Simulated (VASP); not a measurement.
A run of VASP 6.6.1:

The input INCAR:

```
SYSTEM = CaF2
PREC = Accurate
ENCUT = 600
EDIFF = 1E-6
ISMEAR = 0
SIGMA = 0.05
LREAL = .False.
LASPH = .True.
NELM = 120
ALGO = Normal
ISIF = 2
LWAVE = .False.
LCHARG = .True.
GGA = PS
LELF = .True.
LVHAR = .True.
NBANDS = 19
GGA_COMPAT = .False.
```

Contents of KPOINTS:

```
Automatic mesh
0
Gamma
  8 8 8
  0 0 0
```

File POSCAR:

```
CaF2
1.0
    0.0000000000      2.7103819535      2.7916934121
    2.7103819535      0.0000000000      2.7916934121
    2.7103819535      2.7103819535      0.0000000000
Ca F
1 2
Direct
    0.0000000000      0.0000000000      0.0000000000
    0.2500000000      0.2500000000      0.2500000000
    0.7500000000      0.7500000000      0.7500000000
```

Potentials or basis: VASP PAW PBE potentials, release 64 (Ca_sv, F).

The run is started by

```sh
$ cat potpaw_PBE.64/Ca_sv/POTCAR potpaw_PBE.64/F/POTCAR > POTCAR
$ mpirun -np 1 vasp_std > vasp.out
```

Hardware: 1 thread of Intel(R) Xeon(R) Platinum 8259CL CPU @ 2.50GHz (Skylake/Cascade Lake), with other jobs on the host.

Q: How long does it take, and how much memory?

A: It took 45 s on 1 thread of Intel(R) Xeon(R) Platinum 8259CL CPU @ 2.50GHz (Skylake/Cascade Lake), on a shared host, peak memory 0.2 GiB. Counts: scf iterations 13, k points 59.
